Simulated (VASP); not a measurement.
## BN: single point with LDA

The system is BN.

```
B N
1.0
     0.00000    1.78991    1.78991
     1.78991    0.00000    1.78991
     1.78991    1.78991    0.00000
B N
1 1
Direct
  0.00000 0.00000 0.00000
  0.25000 0.25000 0.25000
```

```
Program             : VASP 6.6.1
Task                : single point
Functional          : LDA
Potentials or basis : VASP PAW LDA potentials, release 64 (B_h, N_h)
Cutoff              : 1330 eV
k mesh              : 12 × 12 × 12
Occupations         : gaussian, width 0.02 eV
Spin                : no spin polarisation
```

```
Pressure               : 0.9 GPa
Band gap on the k mesh : 4.38 eV (least direct gap 8.83 eV)
```

Levels at points of the mesh, in eV from the valence-band top:
| k point | band 1 | band 2 | band 3 | band 4 | band 5 | band 6 | band 7 | band 8 |
| --- | --- | --- | --- | --- | --- | --- | --- | --- |
| (0.00, 0.00, 0.00) | -20.41 | 0.00 | 0.00 | 0.00 | 8.83 | 8.83 | 8.83 | 10.92 |
| (0.50, 0.00, 0.00) | -15.98 | -10.99 | -2.00 | -2.00 | 10.60 | 10.73 | 10.73 | 15.31 |
| (0.50, 0.50, 0.00) | -14.56 | -9.08 | -5.07 | -5.07 | 4.38 | 9.32 | 18.15 | 18.15 |

Wall time 44 s on 1 thread of Intel(R) Xeon(R) Platinum 8259CL CPU @ 2.50GHz (Skylake/Cascade Lake), with other jobs on the host, peak memory 0.16 GiB.

A k mesh can miss the band edges.
